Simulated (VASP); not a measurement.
# CoSn3 (Pm-3m) in VASP: further runs, part 3 of 3

VASP 6.6.1. Earlier steps stand in the parts before.

## Step 6: Single point, PBEsol

Contents of INCAR:

```
PREC = Accurate
ENCUT = 520
EDIFF = 1E-6
ISMEAR = 0
SIGMA = 0.1
LREAL = False
LASPH = True
NELM = 60
ALGO = Fast
ISIF = 2
LWAVE = False
LCHARG = False
GGA = PS
NBANDS = 34
```

Contents of KPOINTS:

```
regular mesh
0
Gamma
  10 10 10
```

Contents of POSCAR:

```
CoSn3
1.0
    4.3976643260      0.0000000000      0.0000000000
    0.0000000000      4.3976643260      0.0000000000
    0.0000000000      0.0000000000      4.3976643260
Sn Co
3 1
Direct
    0.0000000000      0.5000000000      0.5000000000
    0.5000000000      0.0000000000      0.5000000000
    0.5000000000      0.5000000000      0.0000000000
    0.0000000000      0.0000000000      0.0000000000
```

Potentials or basis: VASP PAW PBE potentials, release 64 (Sn_d, Co).

Started as:

```console
$ cat potpaw_PBE.64/Sn_d/POTCAR potpaw_PBE.64/Co/POTCAR > POTCAR
$ mpirun -np 1 vasp_std > vasp.out
```

OUTCAR:

```text
PREC = Accurate
   ENCUT = 520
   EDIFF = 1E-6
   ISMEAR = 0
   LREAL = False
   LASPH = True
   NELM = 60
   ISIF = 2
   GGA = PS

 ion  position               nearest neighbor table
   1  0.000  0.500  0.500-   2 3.11   3 3.11   4 3.11   3 3.11   4 3.11   2 3.11   4 3.11   4 3.11
                             2 3.11   3 3.11   3 3.11   2 3.11
   2  0.500  0.000  0.500-   1 3.11   3 3.11   4 3.11   3 3.11   4 3.11   1 3.11   3 3.11   3 3.11
                             1 3.11   4 3.11   4 3.11   1 3.11
   3  0.500  0.500  0.000-   1 3.11   2 3.11   4 3.11   1 3.11   2 3.11   2 3.11   4 3.11   2 3.11
                             1 3.11   4 3.11   1 3.11   4 3.11
   4  0.000  0.000  0.000-   1 3.11   2 3.11   3 3.11   1 3.11   2 3.11   1 3.11   3 3.11   1 3.11
                             2 3.11   3 3.11   2 3.11   3 3.11

  LATTYP: Found a simple cubic cell.
 ALAT       =     4.3976643260

  Lattice vectors:

 A1 = (   4.3976643260,   0.0000000000,   0.0000000000)
 A2 = (   0.0000000000,   4.3976643260,   0.0000000000)
 A3 = (   0.0000000000,   0.0000000000,   4.3976643260)

Analysis of symmetry for initial positions (statically):
=====================================================================
[... 174 lines left out ...]
  free energy    TOTEN  =       -18.72612561 eV

  energy without entropy =      -18.70615269  energy(sigma->0) =      -18.71613915

 E-fermi :   9.2201     XC(G=0): -11.3173

 val. band max:        9.2038224068   @ k =   0.3000   0.3000   0.0000
 cond. band min:       9.2231423437   @ k =   0.5000   0.2000   0.1000
 fundamental gap:      0.0193199369
 Fermi energy:         9.2201334703

 k-point     1 :       0.0000    0.0000    0.0000
  band No.  band energies     occupation
      1     -12.4779      2.00000
      2     -12.4779      2.00000
      3     -12.4779      2.00000
      4     -12.4644      2.00000
      5     -12.2777      2.00000
      6     -12.2777      2.00000
[... 877 lines left out ...]
     33      14.3426      0.00000
     34      16.3707      0.00000

 [... further k-points ...]
[... 5 lines left out ...]
  --------------------------------------------------------------------------------------
  -------------------------------------------------------------------------------------
  Total       -0.7067486     -0.7067486     -0.7067486     -0.0000000     -0.0000000      0.0000000
  in kB      -13.3140227    -13.3140227    -13.3140227     -0.0000000     -0.0000000      0.0000000
  external PRESSURE =     -13.3140227 kB  Pullay stress =       0.0000000 kB

 VOLUME and BASIS-vectors are now :
 -----------------------------------------------------------------------------
  energy-cutoff  :      520.00
  volume of cell :       85.05
      direct lattice vectors                 reciprocal lattice vectors
     4.397664326  0.000000000  0.000000000     0.227393436  0.000000000  0.000000000
     0.000000000  4.397664326  0.000000000     0.000000000  0.227393436  0.000000000
     0.000000000  0.000000000  4.397664326     0.000000000  0.000000000  0.227393436

 POSITION                                       TOTAL-FORCE (eV/Angst)
 -----------------------------------------------------------------------------------
      0.00000      2.19883      2.19883         0.000000      0.000000      0.000000
      2.19883      0.00000      2.19883         0.000000      0.000000      0.000000
      2.19883      2.19883      0.00000         0.000000      0.000000      0.000000
      0.00000      0.00000      0.00000         0.000000      0.000000      0.000000
 -----------------------------------------------------------------------------------
    total drift:                                0.000000      0.000000      0.000000

  FREE ENERGIE OF THE ION-ELECTRON SYSTEM (eV)
  ---------------------------------------------------
  free  energy   TOTEN  =       -18.7261256149 eV

  energy  without entropy=      -18.7061526900  energy(sigma->0) =      -18.71613915
```

stdout:

```text
POSCAR found type information on POSCAR SnCo
 POSCAR found :  2 types and       4 ions
 scaLAPACK will be used
 -----------------------------------------------------------------------------
|                                                                             |
|                                                                             |
|     You enforced a specific xc type in the INCAR file but a different       |
|     I HOPE YOU KNOW WHAT YOU ARE DOING!                                     |
|                                                                             |
 -----------------------------------------------------------------------------

 LDA part: xc-table for (Slater+PW92), standard interpolation
 POSCAR, INCAR and KPOINTS ok, starting setup
 FFT: planning ... GRIDC
 FFT: planning ... GRID_SOFT
 FFT: planning ... GRID
 WAVECAR not read
 entering main loop
```

Run time: 85 s. Hardware: 1 thread of Intel Xeon 6975P-C (Granite Rapids), shared host; peak memory 0.28 GiB.

Results:

```yaml
Free_energy: -18.7261 eV
Pressure: -1.3 GPa
Band_gap_on_the_k_mesh: zero (an odd number of electrons rules out a gap without spin polarisation)
```

Levels at points of the mesh, in eV from the Fermi level:
```tsv
k point	band 23	band 24	band 25	band 26	band 27	band 28
(0.00, 0.00, 0.00)	-0.67	-0.67	-0.11	-0.11	0.20	3.21
(0.50, 0.00, 0.00)	-0.66	-0.28	-0.28	0.25	0.25	0.44
(0.50, 0.50, 0.00)	-0.56	-0.52	0.19	0.43	1.31	1.31
(0.50, 0.50, 0.50)	-0.99	-0.45	-0.45	-0.17	-0.17	-0.17
```

Caveat: the PAW data sets were made with another functional, which shifts forces and pressure a little; spin-orbit coupling is left out, which moves the levels of the heavy elements; the run has no spin polarisation.

## Step 7: Relaxation of cell and atoms, PBEsol

Contents of INCAR:

```
SYSTEM = CoSn3
ALGO = Fast
EDIFF = 1E-6
EDIFFG = -0.01
ENCUT = 600
GGA = PS
IBRION = 2
ISIF = 3
ISMEAR = 0
LASPH = .TRUE.
LCHARG = .FALSE.
LREAL = .FALSE.
LWAVE = .FALSE.
NELM = 100
NSW = 80
PREC = Accurate
SIGMA = 0.1
```

Contents of KPOINTS:

```
k-points
0
G
  10 10 10
  0 0 0
```

POSCAR is that of step 6.

Started as:

```console
$ cat potpaw_PBE.64/Sn_d/POTCAR potpaw_PBE.64/Co/POTCAR > POTCAR
$ mpirun -np 1 vasp_std > vasp.out
```

Run time: 2.6 min. Hardware: 1 thread of Intel Xeon 6975P-C (Granite Rapids), shared host; peak memory 0.31 GiB.

It converged, with:

| Quantity | Value |
| --- | --- |
| Free energy | -18.7332 eV |
| Relaxed volume | 20.88 Å³/atom |
| Relaxed cell | a = 4.371 Å, b = 4.371 Å, c = 4.371 Å, α = 90.00°, β = 90.00°, γ = 90.00° |
| Space group after relaxing (to 0.1 Å) | Pm-3m (No. 221) |
| Energy gained by relaxing | 1.6 meV/atom |
| Ionic steps | 3 |
| Pressure after relaxing | 0.0 GPa |
| Band gap on the k mesh | zero (an odd number of electrons rules out a gap without spin polarisation) |

Step by step:
```csv
step,energy change (eV),largest force (eV/Å),pressure (GPa),volume (Å³)
1,0.0000,0.0000,-1.17,85.05
2,-0.0058,0.0000,0.43,83.15
3,-0.0063,0.0000,0.04,83.52
```

Final structure:
```yaml
crystal:
  lattice:
    - [4.37120, 0.00000, 0.00000]
    - [0.00000, 4.37120, 0.00000]
    - [0.00000, 0.00000, 4.37120]
  atoms:
    - { symbol: Sn, position: [0.00000, 0.50000, 0.50000] }
    - { symbol: Sn, position: [0.50000, 0.00000, 0.50000] }
    - { symbol: Sn, position: [0.50000, 0.50000, 0.00000] }
    - { symbol: Co, position: [0.00000, 0.00000, 0.00000] }
```

Levels at points of the mesh, in eV from the Fermi level:
| k point | band 23 | band 24 | band 25 | band 26 | band 27 | band 28 |
| --- | --- | --- | --- | --- | --- | --- |
| (0.00, 0.00, 0.00) | -0.69 | -0.69 | -0.10 | -0.10 | 0.19 | 3.24 |
| (0.50, 0.00, 0.00) | -0.68 | -0.31 | -0.31 | 0.25 | 0.25 | 0.48 |
| (0.50, 0.50, 0.00) | -0.58 | -0.54 | 0.17 | 0.47 | 1.34 | 1.34 |
| (0.50, 0.50, 0.50) | -1.01 | -0.47 | -0.47 | -0.17 | -0.17 | -0.17 |

Caveat: the PAW data sets were made with another functional, which shifts forces and pressure a little; spin-orbit coupling is left out, which moves the levels of the heavy elements; the run has no spin polarisation. Spin polarisation is off, so any magnetic state and its effect on volume and gap are missing.

## Step 8: The runs side by side

| task | spin | fixed moment (μB) | cell | cutoff (eV) | gap on the mesh (eV) | pressure (GPa) | moment (μB) |
| --- | --- | --- | --- | --- | --- | --- | --- |
| single point | collinear, ferromagnetic start | - | a = 4.398 Å, 4 atoms | 520 | none | -0.1 | 1.25 |
| single point | collinear, ferromagnetic start | 1.5 | a = 4.398 Å, 4 atoms | 520 | - | 0.3 | 1.50 |
| single point | off | - | a = 4.372 Å, 4 atoms | 520 | none | -0.1 | - |
| single point | off | - | a = 4.398 Å, 4 atoms | 520 | none | -1.3 | - |
| relaxation of cell and atoms | off | - | relaxed from a = 4.398 Å, 4 atoms | 600 | none | 0.0 | - |

Alike in all rows: level PBEsol; potentials or basis VASP PAW PBE potentials, release 64 (Sn_d, Co); k mesh 10 × 10 × 10; smearing gaussian 0.1 eV.

Caveats: the PAW data sets were made with another functional, which shifts forces and pressure a little; spin-orbit coupling is left out, which moves the levels of the heavy elements; the total moment is fixed, so each spin has its own Fermi level (at least some runs).

Absolute energies hang on the potentials; compare differences alone.
